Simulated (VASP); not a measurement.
# Hf in VASP: a series of runs, part 3 of 3

VASP 6.6.1. The steps go on from the part before.

**5. Electric field gradients, PBEsol (equal xx and yy strain of +2 %)**

INCAR

```
SYSTEM = Hf
PREC     = Accurate       ! precision mode
ENCUT    = 400            ! plane-wave cutoff, eV
EDIFF    = 1E-8           ! SCF threshold, eV
ISMEAR   = -1             ! smearing method
SIGMA    = 0.03           ! smearing width, eV
LREAL    = .FALSE.        ! projectors in reciprocal space
LASPH    = .TRUE.         ! aspherical terms in the spheres
NELM     = 120            ! most SCF steps
ALGO     = Normal         ! electronic algorithm
ISIF     = 2              ! what is computed and relaxed
LWAVE    = .FALSE.        ! write WAVECAR
LCHARG   = .FALSE.        ! write CHGCAR
GGA      = PS             ! functional
LEFG     = .TRUE.       
NBANDS   = 11             ! bands
GGA_COMPAT= .FALSE.
```

KPOINTS

```
Automatic mesh
0
G
  16 16 16
  0 0 0
```

POSCAR

```
Hf
1.0
    0.0000000000      2.2644000000      2.2200000000
    2.2644000000      0.0000000000      2.2200000000
    2.2644000000      2.2644000000      0.0000000000
Hf
1
Direct
    0.0000000000      0.0000000000      0.0000000000
```

Potentials or basis: VASP PAW PBE potentials, release 64 (Hf_pv).

Run with:

```
$ cat potpaw_PBE.64/Hf_pv/POTCAR > POTCAR
$ mpirun -np 1 vasp_std > vasp.out
```

OUTCAR:

```text
SYSTEM = Hf
   PREC = Accurate
   ENCUT = 400
   EDIFF = 1E-8
   ISMEAR = -1
   LREAL = .FALSE.
   LASPH = .TRUE.
   NELM = 120
   ISIF = 2
   GGA = PS

 ion  position               nearest neighbor table
   1  0.000  0.000  0.000-

  LATTYP: Found a body centered tetragonal cell.
 ALAT       =     3.2023451906
 C/A-ratio  =     1.3864838847

  Lattice vectors:

 A1 = (   0.0000000000,  -2.2644000000,  -2.2200000000)
 A2 = (   0.0000000000,   2.2644000000,  -2.2200000000)
 A3 = (   2.2644000000,   0.0000000000,   2.2200000000)

Analysis of symmetry for initial positions (statically):
=====================================================================
 Subroutine PRICEL returns:
 Original cell was already a primitive cell.

 Routine SETGRP: Setting up the symmetry group for a
 body centered tetragonal supercell.

 Subroutine GETGRP returns: Found 16 space group operations
 (whereof 16 operations were pure point group operations)
 out of a pool of 16 trial point group operations.

The static configuration has the point symmetry D_4h.

Analysis of symmetry for dynamics (positions and initial velocities):
=====================================================================
 Subroutine PRICEL returns:
 Original cell was already a primitive cell.

 Routine SETGRP: Setting up the symmetry group for a
 body centered tetragonal supercell.

 Subroutine GETGRP returns: Found 16 space group operations
 (whereof 16 operations were pure point group operations)
 out of a pool of 16 trial point group operations.

The dynamic configuration has the point symmetry D_4h.

 Subroutine INISYM returns: Found 16 space group operations
 (whereof 16 operations are pure point group operations),
 and found     1 'primitive' translations

----------------------------------------------------------------------------------------

                                     Primitive cell

  volume of cell :      22.7661

  direct lattice vectors                    reciprocal lattice vectors
     0.000000000  2.264400000  2.220000000    -0.220809044  0.220809044  0.225225225
     2.264400000  0.000000000  2.220000000     0.220809044 -0.220809044  0.225225225
     2.264400000  2.264400000  0.000000000     0.220809044  0.220809044 -0.225225225

  length of vectors
     3.171105069  3.171105069  3.202345191     0.385019052  0.385019052  0.385019052

  position of ions in fractional coordinates (direct lattice)
     0.000000000  0.000000000  0.000000000

  ion indices of the primitive-cell ions
   primitive index   ion index
                 1           1

----------------------------------------------------------------------------------------

 KPOINTS: Automatic mesh

Automatic generation of k-mesh.
 Grid dimensions read from file:
 generate k-points for:   16   16   16

 Generating k-lattice:

  Cartesian coordinates                     Fractional coordinates (reciprocal lattice)
    -0.013800565  0.013800565  0.014076577     0.062500000  0.000000000  0.000000000
     0.013800565 -0.013800565  0.014076577     0.000000000  0.062500000  0.000000000
[... 74 lines left out ...]
   EFERMI_NEDOS =   21; number of points for ismear=-14 and -15
   IALGO  =     38    algorithm
   IMIX   =      4    mixing-type and parameters
     AMIX     =   0.40;   BMIX     =  1.00
     AMIX_MAG =   1.60;   BMIX_MAG =  1.00
  volume/ion in A,a.u.               =      22.77       153.63
  Fermi-wavevector in a.u.,A,eV,Ry     =   1.244453  2.351675 21.070834  1.548663
  Thomas-Fermi vector in A             =   2.378719
   LORBIT       =      0    0 simple, 1 ext, 2 COOP (PROOUT), +10 PAW based schemes
   GGA     = PS    functional components
   LHFCALC =     F    Hartree Fock is set to
   AEXX    =    0.0000 exact exchange contribution
   IVDW    =     0    specifies the selected vdW correction
   LEPSILON=     F    determine dielectric tensor
   LRPA    =     F    only Hartree local field effects (RPA)
 non-spin polarized calculation
  energy-cutoff  :      400.00
  volume of cell :       22.77
 maximum number of plane-waves:       431
 NGX is ok and might be reduce to    24

 number of electron      10.0000000 magnetization

 number of electron       9.9999999 magnetization

 Free energy of the ion-electron system (eV)
  ---------------------------------------------------
  ext. energy  EPLUGINS =         0.00000000
  ---------------------------------------------------
  free energy    TOTEN  =       -10.40899838 eV

  energy without entropy =      -10.40345701  energy(sigma->0) =      -10.40622770

 E-fermi :   4.4583     XC(G=0): -11.3139

 val. band max:        4.4571653117   @ k =  -0.1875   0.3125   0.1875
 cond. band min:       4.4588116762   @ k =  -0.1875  -0.0000   0.1250
 fundamental gap:      0.0016463646
 Fermi energy:         4.4582900806

 k-point     1 :       0.0000    0.0000    0.0000
  band No.  band energies     occupation
      1     -25.5674      2.00000
      2     -25.5671      2.00000
      3     -25.5671      2.00000
      4      -2.6935      2.00000
      5       5.7722      0.00000
      6       5.7722      0.00000
      7       5.9935      0.00000
      8       8.4008      0.00000
      9       8.7175      0.00000
     10      15.7794      0.00000
     11      17.4474      0.00000
[... 309 lines left out ...]
 k-point    24 :      -0.0625    0.0625    0.0000
  band No.  band energies     occupation
      1     -25.6388      2.00000
      2     -25.5898      2.00000
      3     -25.5734      2.00000
      4      -2.3440      2.00000
      5       5.4449      0.00000
      6       5.9358      0.00000
      7       6.1594      0.00000
      8       8.0873      0.00000
      9       8.6781      0.00000
     10      16.5376      0.00000
     11      17.4449      0.00000

 [... further k-points ...]

------------------------ aborting loop because EDIFF is reached ----------------------------------------

  FORCE on cell =-STRESS in cart. coord.  units (eV):
  Direction    XX          YY          ZZ          XY          YZ          ZX
  --------------------------------------------------------------------------------------
  -------------------------------------------------------------------------------------
  Total       -0.8497734     -0.8497734     -0.7814213      0.0000000      0.0000000      0.0000000
  in kB      -59.8032074    -59.8032074    -54.9928935      0.0000000      0.0000000      0.0000000
  external PRESSURE =     -58.1997694 kB  Pullay stress =       0.0000000 kB

 VOLUME and BASIS-vectors are now :
 -----------------------------------------------------------------------------
  energy-cutoff  :      400.00
  volume of cell :       22.77
      direct lattice vectors                 reciprocal lattice vectors
     0.000000000  2.264400000  2.220000000    -0.220809044  0.220809044  0.225225225
     2.264400000  0.000000000  2.220000000     0.220809044 -0.220809044  0.225225225
     2.264400000  2.264400000  0.000000000     0.220809044  0.220809044 -0.225225225

 POSITION                                       TOTAL-FORCE (eV/Angst)
 -----------------------------------------------------------------------------------
      0.00000      0.00000      0.00000        -0.000000      0.000000      0.000000
 -----------------------------------------------------------------------------------
    total drift:                               -0.000000      0.000000      0.000000

  FREE ENERGIE OF THE ION-ELECTRON SYSTEM (eV)
  ---------------------------------------------------
  free  energy   TOTEN  =       -10.4089983795 eV

  energy  without entropy=      -10.4034570132  energy(sigma->0) =      -10.40622770

 Electric field gradients (V/A^2)
---------------------------------------------------------------------
 ion       V_xx      V_yy      V_zz      V_xy      V_xz      V_yz
---------------------------------------------------------------------
   1      -7.371    -7.371    14.742    -0.000    -0.001    -0.001
---------------------------------------------------------------------

 Electric field gradients after diagonalization (V/A^2)
 (convention: |V_zz| > |V_xx| > |V_yy|)
----------------------------------------------------------------------
 ion       V_xx      V_yy      V_zz     asymmetry (V_yy - V_xx)/ V_zz
----------------------------------------------------------------------
   1      -7.371    -7.371    14.742       0.000
----------------------------------------------------------------------

           NMR quadrupolar parameters

 Cq : quadrupolar parameter    Cq=e*Q*V_zz/h
 eta: asymmetry parameters     (V_yy - V_xx)/ V_zz
 Q  : nuclear electric quadrupole moment in mb (millibarn)
----------------------------------------------------------------------
 ion       Cq(MHz)       eta       Q (mb)
----------------------------------------------------------------------
   1       0.036       0.000       1.000
----------------------------------------------------------------------
```

It took 31 s on 1 thread of Intel Xeon 8481C, shared host; peak memory 0.19 GiB.

Results:

```
Free energy                             : -10.4090 eV
Pressure                                : -5.8 GPa
Band gap on the k mesh                  : zero (bands 5 and 6 overlap by 1.74 eV)
Largest electric field gradient by atom : Hf +14.7 V/Å²
```

Electric field gradients, principal values (V/Å²):
```csv
atom,least,middle,greatest (by size)
1 Hf,-7.371,-7.371,14.742
```

Caveat: the cell differs from its parent crystal (equal xx and yy strain of +2 %); the cell stands under tension; without QUAD_EFG the Cq values of the log hold for a quadrupole moment of 1 mb, not for the nuclei; the PAW data sets were made with another functional, which shifts forces and pressure a little; spin-orbit coupling is left out, which moves the levels of the heavy elements.

**6. Electric field gradients, PBEsol (zz strain of -2 %)**

INCAR

```
PREC = Accurate ; ENCUT = 400
EDIFF = 1E-8 ; ISMEAR = -1
SIGMA = 0.03 ; LREAL = F
LASPH = T ; NELM = 120
ALGO = Normal ; ISIF = 2
LWAVE = F ; LCHARG = F
GGA = PS ; LEFG = T
NBANDS = 11 ; GGA_COMPAT = F
```

KPOINTS

```
regular mesh
0
Gamma
  16 16 16
```

POSCAR

```
Hf
1.0
    0.0000000000      2.2200000000      2.1756000000
    2.2200000000      0.0000000000      2.1756000000
    2.2200000000      2.2200000000      0.0000000000
Hf
1
Direct
    0.0000000000      0.0000000000      0.0000000000
```

Potentials or basis: VASP PAW PBE potentials, release 64 (Hf_pv).

Run with:

```
$ cat potpaw_PBE.64/Hf_pv/POTCAR > POTCAR
$ mpirun -np 1 vasp_std > vasp.out
```

OUTCAR:

```text
PREC = Accurate
   ENCUT = 400
   EDIFF = 1E-8
   ISMEAR = -1
   LREAL = F
   LASPH = T
   NELM = 120
   ISIF = 2
   GGA = PS

 ion  position               nearest neighbor table
   1  0.000  0.000  0.000-

  LATTYP: Found a body centered tetragonal cell.
 ALAT       =     3.1395541085
 C/A-ratio  =     1.3859292911

  Lattice vectors:

 A1 = (   0.0000000000,  -2.2200000000,  -2.1756000000)
 A2 = (   0.0000000000,   2.2200000000,  -2.1756000000)
 A3 = (   2.2200000000,   0.0000000000,   2.1756000000)
[... 540 lines left out ...]
    total drift:                                0.000000      0.000000      0.000000

  FREE ENERGIE OF THE ION-ELECTRON SYSTEM (eV)
  ---------------------------------------------------
  free  energy   TOTEN  =       -10.4332920818 eV

  energy  without entropy=      -10.4283530210  energy(sigma->0) =      -10.43082255

 Electric field gradients (V/A^2)
---------------------------------------------------------------------
 ion       V_xx      V_yy      V_zz      V_xy      V_xz      V_yz
---------------------------------------------------------------------
   1      -8.074    -8.074    16.148     0.000     0.000     0.000
---------------------------------------------------------------------

 Electric field gradients after diagonalization (V/A^2)
 (convention: |V_zz| > |V_xx| > |V_yy|)
----------------------------------------------------------------------
 ion       V_xx      V_yy      V_zz     asymmetry (V_yy - V_xx)/ V_zz
----------------------------------------------------------------------
   1      -8.075    -8.074    16.148       0.000
----------------------------------------------------------------------

           NMR quadrupolar parameters

 Cq : quadrupolar parameter    Cq=e*Q*V_zz/h
 eta: asymmetry parameters     (V_yy - V_xx)/ V_zz
 Q  : nuclear electric quadrupole moment in mb (millibarn)
----------------------------------------------------------------------
 ion       Cq(MHz)       eta       Q (mb)
----------------------------------------------------------------------
   1       0.039       0.000       1.000
----------------------------------------------------------------------
```

OSZICAR:

```text
N       E                     dE             d eps       ncg     rms          rms(c)
DAV:   1     0.100225117557E+02    0.10023E+02   -0.50159E+03  7812   0.689E+02
DAV:   2    -0.104047366373E+02   -0.20427E+02   -0.19761E+02  9307   0.138E+02
DAV:   3    -0.107829074496E+02   -0.37817E+00   -0.37502E+00  9602   0.136E+01
DAV:   4    -0.107842114587E+02   -0.13040E-02   -0.13038E-02  8805   0.999E-01
DAV:   5    -0.107842178254E+02   -0.63667E-05   -0.63667E-05  9860   0.609E-02    0.470E+01
DAV:   6    -0.105255606544E+02    0.25866E+00   -0.20794E-01  8782   0.334E+00    0.279E+01
DAV:   7    -0.104372169840E+02    0.88344E-01   -0.31901E-01  9094   0.399E+00    0.127E+00
DAV:   8    -0.104332546244E+02    0.39624E-02   -0.24686E-02  8628   0.107E+00    0.734E-02
DAV:   9    -0.104332925041E+02   -0.37880E-04   -0.36080E-04  9329   0.154E-01    0.478E-02
DAV:  10    -0.104332922082E+02    0.29590E-06   -0.14884E-05  8725   0.290E-02    0.398E-02
DAV:  11    -0.104332920862E+02    0.12205E-06   -0.24135E-06  9378   0.117E-02    0.311E-03
DAV:  12    -0.104332921259E+02   -0.39696E-07   -0.38191E-08  9025   0.179E-03    0.439E-03
DAV:  13    -0.104332920822E+02    0.43701E-07   -0.12112E-09  5553   0.287E-04    0.186E-04
DAV:  14    -0.104332920818E+02    0.30786E-09   -0.12569E-10  5066   0.105E-04
   1 F= -.10433292E+02 E0= -.10430823E+02  d E =-.493906E-02
```

stdout:

```text
POSCAR found type information on POSCAR Hf
 POSCAR found :  1 types and       1 ions
 scaLAPACK will be used
 -----------------------------------------------------------------------------
|                                                                             |
|                                                                             |
|     You enforced a specific xc type in the INCAR file but a different       |
|     I HOPE YOU KNOW WHAT YOU ARE DOING!                                     |
|                                                                             |
 -----------------------------------------------------------------------------

 LDA part: xc-table for (Slater+PW92), standard interpolation
 POSCAR, INCAR and KPOINTS ok, starting setup
 FFT: planning ... GRIDC
 FFT: planning ... GRID_SOFT
 FFT: planning ... GRID
 WAVECAR not read
 entering main loop
ion   1
```

It took 45 s on 1 thread of Intel Xeon (Emerald Rapids), shared host; peak memory 0.17 GiB.

Results:

| Item | Value |
| --- | --- |
| Free energy | -10.4333 eV |
| Pressure | 0.0 GPa |
| Band gap on the k mesh | zero (bands 5 and 6 overlap by 1.78 eV) |
| Largest electric field gradient by atom | Hf +16.1 V/Å² |

Levels at points of the mesh, in eV from the Fermi level:
```
           k point  band 2  band 3  band 4  band 5  band 6  band 7  band 8  band 9
(0.00, 0.00, 0.00)  -29.80  -29.80   -7.36    1.34    1.34    1.58    4.17    4.52
(0.50, 0.00, 0.00)  -29.94  -29.91   -3.76    0.76    1.03    1.31    6.53    6.69
(0.50, 0.50, 0.00)  -30.16  -30.16   -3.41   -2.32    3.01    6.60    7.28    7.28
(0.50, 0.00, 0.50)  -30.15  -30.11   -3.45   -2.26    2.67    6.61    7.15    7.41
```

Electric field gradients, principal values (V/Å²):
```csv
atom,least,middle,greatest (by size)
1 Hf,-8.074,-8.075,16.148
```

Caveat: the cell differs from its parent crystal (zz strain of -2 %); without QUAD_EFG the Cq values of the log hold for a quadrupole moment of 1 mb, not for the nuclei; the PAW data sets were made with another functional, which shifts forces and pressure a little; spin-orbit coupling is left out, which moves the levels of the heavy elements.

**7. Summary**

```tsv
cell	gap on the mesh (eV)	pressure (GPa)
a = 3.171 Å, angles 58.7°, 1 atom	none	-2.0
a = 3.171, b = 3.171, c = 3.140 Å, angles 60.3, 60.3, 59.3°, 1 atom	none	-4.0
a = 3.155, b = 3.155, c = 3.171 Å, angles 59.8, 59.8, 60.3°, 1 atom	none	-4.0
a = 3.171, b = 3.171, c = 3.202 Å, angles 59.7, 59.7, 60.7°, 1 atom	none	-5.8
a = 3.108, b = 3.108, c = 3.140 Å, angles 59.7, 59.7, 60.7°, 1 atom	none	0.0
```

Alike in all rows: task electric field gradients; level PBEsol; potentials or basis VASP PAW PBE potentials, release 64 (Hf_pv); no spin polarisation; k mesh 16 × 16 × 16; cutoff (eV) 400; smearing fermi-dirac 0.03 eV.

Caveats: the PAW data sets were made with another functional, which shifts forces and pressure a little; spin-orbit coupling is left out, which moves the levels of the heavy elements; the cell stands under tension (at least some runs).

Total energies depend on the potentials used, so only differences within one code and one set of settings carry meaning.
